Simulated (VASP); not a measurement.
# Fe (Immm) in VASP: single point with PBE+D4

Aim: the single point of Fe with PBE+D4.

Everything below comes from runs of VASP 6.6.1. Logs are shortened: lines on timing, memory, paths and dates and some standing lists are left out, and cuts for length are marked.

## 1. The cell of the first run

Symmetry: Immm, No. 71, orthorhombic system. Conventional cell: a = 2.389 Å, b = 2.462 Å, c = 3.430 Å, α = 90.00°, β = 90.00°, γ = 90.00°. Within 3.2 Å of Fe (site symmetry mmm) lie 12 Fe at 2.39 to 2.46 Å.

## 2. Single point, PBE+D4, collinear spin, ferromagnetic start

The input, INCAR:

```
PREC     = Accurate       # precision mode
ENCUT    = 690            # plane-wave cutoff, eV
EDIFF    = 1E-6           # SCF threshold, eV
ISMEAR   = -1             # smearing method
SIGMA    = 0.15           # smearing width, eV
LREAL    = False          # projectors in reciprocal space
LASPH    = True           # aspherical terms in the spheres
NELM     = 200            # most SCF steps
ALGO     = Normal         # electronic algorithm
ISIF     = 2              # what is computed and relaxed
LWAVE    = False          # write WAVECAR
LCHARG   = False          # write CHGCAR
ISPIN    = 2              # spin polarisation
MAGMOM   = 2.4            # initial moments
LORBIT   = 11             # projections on sites
LMAXMIX  = 4              # l up to which the mixer works
GGA      = PE             # functional
IVDW     = 13             # dispersion correction
NBANDS   = 18             # bands
GGA_COMPAT= False
```

The input, KPOINTS:

```
regular mesh
0
Gamma
  11 11 11
```

The input, POSCAR:

```
Fe
1.0
   -0.0257250000      1.7150000000      1.7150000000
    1.7150000000     -0.0257250000      1.7150000000
    1.6892750000      1.6892750000      0.0000000000
Fe
1
Direct
    0.0000000000      0.0000000000      0.0000000000
```

Potentials or basis: VASP PAW PBE potentials, release 64 (Fe_sv).

The run is started by

```console
$ cat potpaw_PBE.64/Fe_sv/POTCAR > POTCAR
$ mpirun -np 1 vasp_std > vasp.out
```

OUTCAR:

```text
PREC = Accurate
   ENCUT = 690
   EDIFF = 1E-6
   ISMEAR = -1
   LREAL = False
   LASPH = True
   NELM = 200
   ISIF = 2
   ISPIN = 2
   LORBIT = 11
   GGA = PE
   IVDW = 13

 ion  position               nearest neighbor table
   1  0.000  0.000  0.000-

  LATTYP: Found a body centered orthorhombic cell.
 ALAT       =     2.3889956156
 B/A-ratio  =     1.0304568528
 C/A-ratio  =     1.4357498095

  Lattice vectors:

 A1 = (   0.0257250000,  -1.7150000000,  -1.7150000000)
 A2 = (  -0.0257250000,   1.7150000000,  -1.7150000000)
 A3 = (   1.7150000000,  -0.0257250000,   1.7150000000)

Analysis of symmetry for initial positions (statically):
=====================================================================
 Subroutine PRICEL returns:
 Original cell was already a primitive cell.

 Routine SETGRP: Setting up the symmetry group for a
 body centered orthorhombic supercell.

 Subroutine GETGRP returns: Found  8 space group operations
 (whereof  8 operations were pure point group operations)
 out of a pool of  8 trial point group operations.

The static configuration has the point symmetry D_2h.

Analysis of symmetry for dynamics (positions and initial velocities):
=====================================================================
 Subroutine PRICEL returns:
 Original cell was already a primitive cell.

 Routine SETGRP: Setting up the symmetry group for a
 body centered orthorhombic supercell.

 Subroutine GETGRP returns: Found  8 space group operations
 (whereof  8 operations were pure point group operations)
 out of a pool of  8 trial point group operations.

The dynamic configuration has the point symmetry D_2h.

Analysis of structural, dynamic, and magnetic symmetry:
=====================================================================
 Subroutine PRICEL returns:
 Original cell was already a primitive cell.

 Routine SETGRP: Setting up the symmetry group for a
 body centered orthorhombic supercell.

 Subroutine GETGRP returns: Found  8 space group operations
 (whereof  8 operations were pure point group operations)
 out of a pool of  8 trial point group operations.

The overall configuration has the point symmetry D_2h.

 Subroutine INISYM returns: Found  8 space group operations
 (whereof  8 operations are pure point group operations),
 and found     1 'primitive' translations

----------------------------------------------------------------------------------------

                                     Primitive cell

  volume of cell :      10.0861

  direct lattice vectors                    reciprocal lattice vectors
    -0.025725000  1.715000000  1.715000000    -0.287236640  0.287236640  0.291545190
     1.715000000 -0.025725000  1.715000000     0.287236640 -0.287236640  0.291545190
     1.689275000  1.689275000  0.000000000     0.295984964  0.295984964 -0.291545190

  length of vectors
     2.425512683  2.425512683  2.388995616     0.500008372  0.500008372  0.510110572

  position of ions in fractional coordinates (direct lattice)
     0.000000000  0.000000000  0.000000000

  ion indices of the primitive-cell ions
   primitive index   ion index
                 1           1

----------------------------------------------------------------------------------------

 KPOINTS: regular mesh

Automatic generation of k-mesh.
 Grid dimensions read from file:
 generate k-points for:   11   11   11

 Generating k-lattice:

  Cartesian coordinates                     Fractional coordinates (reciprocal lattice)
    -0.026112422  0.026112422  0.026504108     0.090909091 -0.000000000  0.000000000
     0.026112422 -0.026112422  0.026504108    -0.000000000  0.090909091  0.000000000
     0.026907724  0.026907724 -0.026504108    -0.000000000 -0.000000000  0.090909091

  Length of vectors
     0.045455307  0.045455307  0.046373688

  Shift w.r.t. Gamma in fractional coordinates (k-lattice)
     0.000000000  0.000000000  0.000000000

 Subroutine IBZKPT returns following result:
 ===========================================

 Found    216 irreducible k-points:

 Following reciprocal coordinates:
            Coordinates               Weight
  0.000000  0.000000  0.000000      1.000000
  0.090909  0.000000  0.000000      4.000000
  0.181818  0.000000  0.000000      4.000000
  0.272727  0.000000  0.000000      4.000000
  0.363636  0.000000  0.000000      4.000000
  0.454545  0.000000  0.000000      4.000000
[... 16 lines left out ...]
 -0.272727  0.181818  0.000000      4.000000
 -0.181818  0.181818  0.000000      2.000000
 [... further k-points ...]
   k-points           NKPTS =    216   k-points in BZ     NKDIM =    216   number of bands    NBANDS=     18
   number of dos      NEDOS =    301   number of ions     NIONS =      1
   total plane-waves  NPLWV =  11520
   dimension x,y,z NGX =    24 NGY =   24 NGZ =   20
   dimension x,y,z NGXF=    48 NGYF=   48 NGZF=   40
   ions per type =               1
   NGX,Y,Z   is equivalent  to a cutoff of  16.45, 16.45, 13.92 a.u.
   NGXF,Y,Z  is equivalent  to a cutoff of  32.90, 32.90, 27.84 a.u.
 SYSTEM =  unknown system
   PREC   = accura    normal or accurate (medium, high low for compatibility)
   ISTART =      0    job   : 0-new  1-cont  2-samecut
   ICHARG =      2    charge: 1-file 2-atom 10-const
   ISPIN  =      2    spin polarized calculation?
   LNONCOLLINEAR =      F non collinear calculations
   LSORBIT =      F    spin-orbit coupling
   LASPH  =      T    aspherical Exc in radial PAW
   ENCUT  =  690.0 eV  50.71 Ry    7.12 a.u.   5.19  5.19  5.12*2*pi/ulx,y,z
   NELM   =    200;   NELMIN=  2; NELMDL= -5     # of ELM steps
   EDIFF  = 0.1E-05   stopping-criterion for ELM
   LREAL  =      F    real-space projection
   EDIFFG = 0.1E-04   stopping-criterion for IOM
   NSW    =      0    number of steps for IOM
   IBRION =     -1    ionic relax: 0-MD 1-quasi-New 2-CG
   NFREE  =      0    steps in history (QN), initial steepest desc. (CG)
   ISIF   =      2    stress and relaxation
   ISYM   =      2    0-nonsym 1-usesym 2-fastsym
   POTIM  = 0.5000    time-step for ionic-motion
   TEBEG  =    0.0;   TEEND  =   0.0 temperature during run
   PSTRESS=    0.0 pullay stress
   NELECT =      16.0000    total number of electrons
   NUPDOWN=      -1.0000    fix difference up-down
   EMIN   =  10.00;   EMAX   =-10.00  energy-range for DOS
   EFERMI =   0.00;   METHOD = LEGACY
   ISMEAR =    -1;   SIGMA  =   0.15  broadening in eV -4-tet -1-fermi 0-gaus
   EFERMI_NEDOS =   21; number of points for ismear=-14 and -15
   IALGO  =     38    algorithm
   IMIX   =      4    mixing-type and parameters
     AMIX     =   0.40;   BMIX     =  1.00
     AMIX_MAG =   1.60;   BMIX_MAG =  1.00
  volume/ion in A,a.u.               =      10.09        68.06
  Fermi-wavevector in a.u.,A,eV,Ry     =   1.909296  3.608046 49.598834  3.645411
  Thomas-Fermi vector in A             =   2.946392
   LORBIT       =     11    0 simple, 1 ext, 2 COOP (PROOUT), +10 PAW based schemes
   GGA     = PE    functional components
   LHFCALC =     F    Hartree Fock is set to
   AEXX    =    0.0000 exact exchange contribution
   IVDW    =    13    specifies the selected vdW correction
   LEPSILON=     F    determine dielectric tensor
   LRPA    =     F    only Hartree local field effects (RPA)
 spin polarized calculation
  energy-cutoff  :      690.00
  volume of cell :       10.09
 maximum number of plane-waves:       428
 NGX is ok and might be reduce to    24

 number of electron      16.0000003 magnetization       0.5787063

 Free energy of the ion-electron system (eV)
  ---------------------------------------------------
  ext. energy  EPLUGINS =         0.00000000
  ---------------------------------------------------
  free energy    TOTEN  =        -8.25956089 eV

  energy without entropy =       -8.13945376  energy(sigma->0) =       -8.19950732

 E-fermi :  14.1303     XC(G=0): -14.5035

 val. band max:       14.1297755870   @ k =  -0.1818   0.0000   0.0909
 cond. band min:      14.1310974543   @ k =  -0.1818   0.2727   0.1818
 fundamental gap:      0.0013218672
 Fermi energy:        14.1302983177

 spin component 1

 k-point     1 :       0.0000    0.0000    0.0000
  band No.  band energies     occupation
      1     -73.4343      1.00000
      2     -39.1355      1.00000
      3     -39.1132      1.00000
      4     -39.0884      1.00000
      5       5.0209      1.00000
      6      12.0921      1.00000
[... 10 lines left out ...]
     17      47.0721      0.00000
     18      48.3278      0.00000

 k-point     2 :       0.0909    0.0000    0.0000
  band No.  band energies     occupation
      1     -73.4252      1.00000
      2     -39.1788      1.00000
      3     -39.1248      1.00000
      4     -39.0950      1.00000
      5       5.3663      1.00000
      6      12.0055      1.00000
[... 10 lines left out ...]
     17      47.4829      0.00000
     18      50.9403      0.00000
[... 442 lines left out ...]
 k-point    24 :      -0.1818    0.1818    0.0000
  band No.  band energies     occupation
      1     -73.3585      1.00000
      2     -39.4461      1.00000
      3     -39.2610      1.00000
      4     -39.1310      1.00000
      5       8.1598      1.00000
      6      11.3094      1.00000
[... 10 lines left out ...]
     17      50.9529      0.00000
     18      55.4766      0.00000

 [... further k-points ...]

 spin component 2

 k-point     1 :       0.0000    0.0000    0.0000
  band No.  band energies     occupation
      1     -72.7499      1.00000
      2     -38.4446      1.00000
      3     -38.4382      1.00000
      4     -38.4306      1.00000
      5       5.0913      1.00000
      6      12.4538      0.99999
[... 10 lines left out ...]
     17      47.2078      0.00000
     18      48.1651      0.00000

 k-point     2 :       0.0909    0.0000    0.0000
  band No.  band energies     occupation
      1     -72.7406      1.00000
      2     -38.4930      1.00000
      3     -38.4461      1.00000
      4     -38.4374      1.00000
      5       5.4373      1.00000
      6      12.3623      0.99999
[... 10 lines left out ...]
     17      47.6065      0.00000
     18      50.8949      0.00000
[... 442 lines left out ...]
 k-point    24 :      -0.1818    0.1818    0.0000
  band No.  band energies     occupation
      1     -72.6724      1.00000
      2     -38.7637      1.00000
      3     -38.5897      1.00000
      4     -38.4741      1.00000
      5       8.2587      1.00000
      6      11.6254      1.00000
[... 10 lines left out ...]
     17      51.2611      0.00000
     18      55.6528      0.00000

 [... further k-points ...]

------------------------ aborting loop because EDIFF is reached ----------------------------------------

  DFT-D4 for vdW energy calculation

  Edisp (eV):   -0.39483

  FORCE on cell =-STRESS in cart. coord.  units (eV):
  Direction    XX          YY          ZZ          XY          YZ          ZX
  --------------------------------------------------------------------------------------
  -------------------------------------------------------------------------------------
  Total       0.11158     0.11158     0.09169     0.44098     0.00000     0.00000
  in kB      17.72461    17.72461    14.56569    70.04901     0.00000     0.00000
  external pressure =       16.67 kB  Pullay stress =        0.00 kB

 VOLUME and BASIS-vectors are now :
 -----------------------------------------------------------------------------
  energy-cutoff  :      690.00
  volume of cell :       10.09
      direct lattice vectors                 reciprocal lattice vectors
    -0.025725000  1.715000000  1.715000000    -0.287236640  0.287236640  0.291545190
     1.715000000 -0.025725000  1.715000000     0.287236640 -0.287236640  0.291545190
     1.689275000  1.689275000  0.000000000     0.295984964  0.295984964 -0.291545190

 POSITION                                       TOTAL-FORCE (eV/Angst)
 -----------------------------------------------------------------------------------
      0.00000      0.00000      0.00000         0.000000      0.000000      0.000000
 -----------------------------------------------------------------------------------
    total drift:                                0.000000      0.000000      0.000000

  FREE ENERGIE OF THE ION-ELECTRON SYSTEM (eV)
  ---------------------------------------------------
  free  energy   TOTEN  =        -8.6543896575 eV

  energy  without entropy=       -8.5342825300  energy(sigma->0) =       -8.59433609

 total charge

# of ion       s       p       d       tot
------------------------------------------
    1        2.209   6.058   5.547  13.814

 magnetization (x)

# of ion       s       p       d       tot
------------------------------------------
    1        0.000  -0.001   0.572   0.571
```

Wall time 97 s (1 thread of Intel Xeon 6975P-C (Granite Rapids), shared host); peak memory 0.21 GiB.

What came out:

| Property | Result |
| --- | --- |
| Free energy | -8.6544 eV |
| Pressure | 1.7 GPa |
| Net moment | 0.58 μB per cell |
| Site moments | Fe +0.57 μB |
| Valence electrons inside the program's atomic spheres | Fe 13.81 |
| Dispersion energy per atom | -0.395 eV |

Stress tensor (GPa, compression positive):
```
1.77 7.00 0.00
7.00 1.77 0.00
0.00 0.00 1.46
```
